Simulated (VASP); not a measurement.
# WC in VASP: single point with PBE

Aim: the single point of WC with PBE.

Everything below comes from runs of VASP 6.6.1. Logs are shortened: lines on timing, memory, paths and dates and some standing lists are left out, and cuts for length are marked.

### 1 The cell of the first run

The cell holds a slab with vacuum, 16 atoms: a = 5.792 Å, b = 5.792 Å, c = 16.258 Å, α = 90.00°, β = 90.00°, γ = 120.00°.

### 2 Single point, PBE

Contents of INCAR:

```
SYSTEM = WC
  PREC = Accurate
  ENCUT = 1000
  EDIFF = 1E-6
  ISMEAR = -1
  SIGMA = 0.15
  LREAL = Auto
  LASPH = .True.
  NELM = 120
  ALGO = Normal
  ISIF = 2
  LWAVE = .False.
  LCHARG = .False.
  GGA = PE
  NBANDS = 86
  GGA_COMPAT = .False.
  NELMDL = -8
```

Contents of KPOINTS:

```
regular mesh
0
Gamma
  2 2 1
  0 0 0
```

Contents of POSCAR:

```
WC
1.0
    5.7919999199      0.0000000000      0.0000000000
   -2.8959999600      5.0160190694      0.0000000000
    0.0000000000      0.0000000000     16.2583500000
W C
8 8
Direct
    0.0000000000      0.0000000000      0.0615069000
    0.0000000000      0.0000000000      0.2387103178
    0.0000000000      0.5000000000      0.0615069000
    0.0000000000      0.5000000000      0.2387103178
    0.5000000000      0.0000000000      0.0615069000
    0.5000000000      0.0000000000      0.2387103178
    0.5000000000      0.5000000000      0.0615069000
    0.5000000000      0.5000000000      0.2387103178
    0.3333333333      0.1666666667      0.1421848080
    0.3333333333      0.1666666667      0.3075047280
    0.3333333333      0.6666666667      0.1421848080
    0.3333333333      0.6666666667      0.3075047280
    0.8333333333      0.1666666667      0.1421848080
    0.8333333333      0.1666666667      0.3075047280
    0.8333333333      0.6666666667      0.1421848080
    0.8333333333      0.6666666667      0.3075047280
```

Potentials or basis: VASP PAW PBE potentials, release 64 (W_sv, C_h).

Run with:

```bash
cat potpaw_PBE.64/W_sv/POTCAR potpaw_PBE.64/C_h/POTCAR > POTCAR
mpirun -np 1 vasp_std > vasp.out
```

OUTCAR:

```text
SYSTEM = WC
   PREC = Accurate
   ENCUT = 1000
   EDIFF = 1E-6
   ISMEAR = -1
   LREAL = Auto
   LASPH = .True.
   NELM = 120
   ISIF = 2
   GGA = PE
   NELMDL = -8

 ion  position               nearest neighbor table
   1  0.000  0.000  0.062-   9 2.13  15 2.13  13 2.13   2 2.88   5 2.90   5 2.90   7 2.90   7 2.90
                             3 2.90   3 2.90
   2  0.000  0.000  0.239-  10 2.01  16 2.01  14 2.01   9 2.29  15 2.29  13 2.29   1 2.88   6 2.90
                             6 2.90   8 2.90   8 2.90   4 2.90   4 2.90
   3  0.000  0.500  0.062-  11 2.13  13 2.13  15 2.13   4 2.88   7 2.90   7 2.90   5 2.90   5 2.90
                             1 2.90   1 2.90
   4  0.000  0.500  0.239-  12 2.01  14 2.01  16 2.01  11 2.29  13 2.29  15 2.29   3 2.88   8 2.90
                             8 2.90   6 2.90   6 2.90   2 2.90   2 2.90
   5  0.500  0.000  0.062-  13 2.13  11 2.13   9 2.13   6 2.88   1 2.90   1 2.90   3 2.90   3 2.90
                             7 2.90   7 2.90
   6  0.500  0.000  0.239-  14 2.01  12 2.01  10 2.01  13 2.29  11 2.29   9 2.29   5 2.88   2 2.90
                             2 2.90   4 2.90   4 2.90   8 2.90   8 2.90
   7  0.500  0.500  0.062-  15 2.13   9 2.13  11 2.13   8 2.88   3 2.90   3 2.90   1 2.90   1 2.90
                             5 2.90   5 2.90
   8  0.500  0.500  0.239-  16 2.01  10 2.01  12 2.01  15 2.29   9 2.29  11 2.29   7 2.88   4 2.90
                             4 2.90   2 2.90   2 2.90   6 2.90   6 2.90
   9  0.333  0.167  0.142-   1 2.13   7 2.13   5 2.13   2 2.29   8 2.29   6 2.29
  10  0.333  0.167  0.308-   2 2.01   8 2.01   6 2.01
  11  0.333  0.667  0.142-   3 2.13   5 2.13   7 2.13   4 2.29   6 2.29   8 2.29
  12  0.333  0.667  0.308-   4 2.01   6 2.01   8 2.01
  13  0.833  0.167  0.142-   5 2.13   3 2.13   1 2.13   6 2.29   4 2.29   2 2.29
  14  0.833  0.167  0.308-   6 2.01   4 2.01   2 2.01
  15  0.833  0.667  0.142-   7 2.13   1 2.13   3 2.13   8 2.29   2 2.29   4 2.29
  16  0.833  0.667  0.308-   8 2.01   2 2.01   4 2.01

  LATTYP: Found a hexagonal cell.
 ALAT       =     5.7919999199
 C/A-ratio  =     2.8070356051

  Lattice vectors:

 A1 = (   5.7919999199,   0.0000000000,   0.0000000000)
 A2 = (  -2.8959999600,   5.0160190694,   0.0000000000)
 A3 = (   0.0000000000,   0.0000000000,  16.2583500000)

Analysis of symmetry for initial positions (statically):
=====================================================================
 Subroutine PRICEL returns following result:

  LATTYP: Found a hexagonal cell.
 ALAT       =     2.8959999600
 C/A-ratio  =     5.6140712102

  Lattice vectors:

 A1 = (   2.8959999600,   0.0000000000,   0.0000000000)
 A2 = (  -1.4479999800,   2.5080095347,   0.0000000000)
 A3 = (   0.0000000000,   0.0000000000,  16.2583500000)

   4 primitive cells build up your supercell.

 Routine SETGRP: Setting up the symmetry group for a
 hexagonal supercell.

 Subroutine GETGRP returns: Found  6 space group operations
 (whereof  6 operations were pure point group operations)
 out of a pool of 24 trial point group operations.

The static configuration has the point symmetry C_3v.

Analysis of symmetry for dynamics (positions and initial velocities):
=====================================================================
 Subroutine PRICEL returns following result:

  LATTYP: Found a hexagonal cell.
 ALAT       =     2.8959999600
 C/A-ratio  =     5.6140712102

  Lattice vectors:

 A1 = (   2.8959999600,   0.0000000000,   0.0000000000)
 A2 = (  -1.4479999800,   2.5080095347,   0.0000000000)
 A3 = (   0.0000000000,   0.0000000000,  16.2583500000)

   4 primitive cells build up your supercell.

 Routine SETGRP: Setting up the symmetry group for a
 hexagonal supercell.

 Subroutine GETGRP returns: Found  6 space group operations
 (whereof  6 operations were pure point group operations)
 out of a pool of 24 trial point group operations.

The dynamic configuration has the point symmetry C_3v.

 Subroutine INISYM returns: Found  6 space group operations
 (whereof  6 operations are pure point group operations),
 and found     4 'primitive' translations

----------------------------------------------------------------------------------------

                                     Primitive cell

  volume of cell :     118.0876

  direct lattice vectors                    reciprocal lattice vectors
     2.895999960  0.000000000  0.000000000     0.345303872  0.199361284  0.000000000
    -1.447999980  2.508009535  0.000000000     0.000000000  0.398722567  0.000000000
     0.000000000  0.000000000 16.258350000     0.000000000  0.000000000  0.061506856

  length of vectors
     2.895999960  2.895999960 16.258350000     0.398722567  0.398722567  0.061506856

  position of ions in fractional coordinates (direct lattice)
     0.000000000  0.000000000  0.061506900
     0.000000000  0.000000000  0.238710318
     0.666666667  0.333333333  0.142184808
     0.666666667  0.333333333  0.307504728

  ion indices of the primitive-cell ions
   primitive index   ion index
                 1           1
                 2           2
                 3          13
                 4          14

----------------------------------------------------------------------------------------

 KPOINTS: regular mesh

Automatic generation of k-mesh.
 Grid dimensions read from file:
 generate k-points for:    2    2    1

 Generating k-lattice:

  Cartesian coordinates                     Fractional coordinates (reciprocal lattice)
     0.086325968  0.049840321  0.000000000     0.500000000  0.000000000  0.000000000
     0.000000000  0.099680642  0.000000000     0.000000000  0.500000000  0.000000000
     0.000000000  0.000000000  0.061506856     0.000000000  0.000000000  1.000000000

  Length of vectors
     0.099680642  0.099680642  0.061506856

  Shift w.r.t. Gamma in fractional coordinates (k-lattice)
     0.000000000  0.000000000  0.000000000

 Subroutine IBZKPT returns following result:
 ===========================================

 Found      2 irreducible k-points:

 Following reciprocal coordinates:
            Coordinates               Weight
  0.000000  0.000000  0.000000      1.000000
  0.500000  0.000000  0.000000      3.000000
   k-points           NKPTS =      2   k-points in BZ     NKDIM =      2   number of bands    NBANDS=     86
   number of dos      NEDOS =    301   number of ions     NIONS =     16
   total plane-waves  NPLWV = 604800
   dimension x,y,z NGX =    60 NGY =   60 NGZ =  168
   dimension x,y,z NGXF=   120 NGYF=  120 NGZF=  336
   ions per type =               8   8
   NGX,Y,Z   is equivalent  to a cutoff of  17.22, 17.22, 17.18 a.u.
   NGXF,Y,Z  is equivalent  to a cutoff of  34.44, 34.44, 34.36 a.u.
 SYSTEM =  WC
   PREC   = accura    normal or accurate (medium, high low for compatibility)
   ISTART =      0    job   : 0-new  1-cont  2-samecut
   ICHARG =      2    charge: 1-file 2-atom 10-const
   ISPIN  =      1    spin polarized calculation?
   LNONCOLLINEAR =      F non collinear calculations
   LSORBIT =      F    spin-orbit coupling
   LASPH  =      T    aspherical Exc in radial PAW
   ENCUT  = 1000.0 eV  73.50 Ry    8.57 a.u.  14.93 14.93 41.92*2*pi/ulx,y,z
   NELM   =    120;   NELMIN=  2; NELMDL= -8     # of ELM steps
   EDIFF  = 0.1E-05   stopping-criterion for ELM
   LREAL  =      T    real-space projection
   EDIFFG = 0.1E-04   stopping-criterion for IOM
   NSW    =      0    number of steps for IOM
   IBRION =     -1    ionic relax: 0-MD 1-quasi-New 2-CG
   NFREE  =      0    steps in history (QN), initial steepest desc. (CG)
   ISIF   =      2    stress and relaxation
   ISYM   =      2    0-nonsym 1-usesym 2-fastsym
   POTIM  = 0.5000    time-step for ionic-motion
   TEBEG  =    0.0;   TEEND  =   0.0 temperature during run
   PSTRESS=    0.0 pullay stress
   NELECT =     144.0000    total number of electrons
   NUPDOWN=      -1.0000    fix difference up-down
   EMIN   =  10.00;   EMAX   =-10.00  energy-range for DOS
   EFERMI =   0.00;   METHOD = LEGACY
   ISMEAR =    -1;   SIGMA  =   0.15  broadening in eV -4-tet -1-fermi 0-gaus
   EFERMI_NEDOS =   21; number of points for ismear=-14 and -15
   IALGO  =     38    algorithm
   IMIX   =      4    mixing-type and parameters
     AMIX     =   0.40;   BMIX     =  1.00
     AMIX_MAG =   1.60;   BMIX_MAG =  1.00
  volume/ion in A,a.u.               =      29.52       199.22
  Fermi-wavevector in a.u.,A,eV,Ry     =   1.101812  2.082123 16.517340  1.213990
  Thomas-Fermi vector in A             =   2.238245
   LORBIT       =      0    0 simple, 1 ext, 2 COOP (PROOUT), +10 PAW based schemes
   GGA     = PE    functional components
   LHFCALC =     F    Hartree Fock is set to
   AEXX    =    0.0000 exact exchange contribution
   IVDW    =     0    specifies the selected vdW correction
   LEPSILON=     F    determine dielectric tensor
   LRPA    =     F    only Hartree local field effects (RPA)
 non-spin polarized calculation
  energy-cutoff  :     1000.00
  volume of cell :      472.35
 maximum number of plane-waves:     33928
 NGX is ok and might be reduce to    60

 number of electron     144.0000005 magnetization

 Free energy of the ion-electron system (eV)
  ---------------------------------------------------
  ext. energy  EPLUGINS =         0.00000000
  ---------------------------------------------------
  free energy    TOTEN  =      -163.10912194 eV

  energy without entropy =     -162.55535321  energy(sigma->0) =     -162.83223757

 E-fermi :   0.5472     XC(G=0):  -6.0648

 val. band max:        0.5366866926   @ k =   0.5000   0.0000   0.0000
 cond. band min:       0.7239049453   @ k =   0.0000   0.0000   0.0000
 fundamental gap:      0.1872182527
 Fermi energy:         0.5471697495

 k-point     1 :       0.0000    0.0000    0.0000
  band No.  band energies     occupation
      1     -73.5377      2.00000
      2     -73.4787      2.00000
      3     -73.4787      2.00000
      4     -73.4787      2.00000
      5     -73.2634      2.00000
      6     -73.2000      2.00000
[... 76 lines left out ...]
     83       3.6469      0.00000
     84       3.9045      0.00000

 k-point     2 :       0.5000    0.0000    0.0000
  band No.  band energies     occupation
      1     -73.5083      2.00000
      2     -73.5083      2.00000
      3     -73.4787      2.00000
      4     -73.4787      2.00000
      5     -73.2318      2.00000
      6     -73.2318      2.00000
[... 76 lines left out ...]
     83       2.4556      0.00001
     84       2.4556      0.00001
 [bands above 84 left out]

------------------------ aborting loop because EDIFF is reached ----------------------------------------

  FORCE on cell =-STRESS in cart. coord.  units (eV):
  Direction    XX          YY          ZZ          XY          YZ          ZX
  --------------------------------------------------------------------------------------
  -------------------------------------------------------------------------------------
  Total        7.9876645      7.9876645      0.8229995     -0.0000000      0.0000000     -0.0000000
  in kB       27.0935679     27.0935679      2.7915536     -0.0000000      0.0000000     -0.0000000
  external PRESSURE =      18.9928965 kB  Pullay stress =       0.0000000 kB

 VOLUME and BASIS-vectors are now :
 -----------------------------------------------------------------------------
  energy-cutoff  :     1000.00
  volume of cell :      472.35
      direct lattice vectors                 reciprocal lattice vectors
     5.791999920  0.000000000  0.000000000     0.172651936  0.099680642  0.000000000
    -2.895999960  5.016019069  0.000000000     0.000000000  0.199361284  0.000000000
     0.000000000  0.000000000 16.258350000     0.000000000  0.000000000  0.061506856

 POSITION                                       TOTAL-FORCE (eV/Angst)
 -----------------------------------------------------------------------------------
      0.00000      0.00000      1.00000         0.000000      0.000000     -0.047329
      0.00000      0.00000      3.88104        -0.000000      0.000000      0.007347
     -1.44800      2.50801      1.00000        -0.000000     -0.000000     -0.047329
     -1.44800      2.50801      3.88104        -0.000000      0.000000      0.007347
      2.89600      0.00000      1.00000         0.000000      0.000000     -0.047329
      2.89600      0.00000      3.88104        -0.000000      0.000000      0.007347
[... 8 lines left out ...]
      2.89600      3.34401      2.31169         0.000000     -0.000000     -0.029784
      2.89600      3.34401      4.99952        -0.000000      0.000000      0.069766
 -----------------------------------------------------------------------------------
    total drift:                                0.000001     -0.000000     -0.013901

  FREE ENERGIE OF THE ION-ELECTRON SYSTEM (eV)
  ---------------------------------------------------
  free  energy   TOTEN  =      -163.1091219381 eV

  energy  without entropy=     -162.5553532086  energy(sigma->0) =     -162.83223757
```

It took 17 min on 1 thread of AMD EPYC 7R13 (Zen 3), shared host; peak memory 1.1 GiB.

What came out:

| Quantity | Value |
| --- | --- |
| Free energy | -163.1091 eV |
| Largest force | 0.070 eV/Å |
| Band gap on the k mesh | zero (bands 72 and 73 overlap by 0.26 eV) |

Forces on the atoms (eV/Å):
```
W    0.000  0.000 -0.047
W    0.000  0.000  0.007
W    0.000  0.000 -0.047
W    0.000  0.000  0.007
W    0.000  0.000 -0.047
W    0.000  0.000  0.007
W    0.000  0.000 -0.047
W    0.000  0.000  0.007
C    0.000  0.000 -0.030
C    0.000  0.000  0.070
C    0.000  0.000 -0.030
C    0.000  0.000  0.070
C    0.000  0.000 -0.030
C    0.000  0.000  0.070
C    0.000  0.000 -0.030
C    0.000  0.000  0.070
```

Caveat: the k points lie up to 0.63 Å⁻¹ apart; there is no dipole correction, which matters where the two faces differ; spin-orbit coupling is left out, which moves the levels of the heavy elements.

The gap in the log of VASP goes by the Fermi energy; the results here count the filled bands.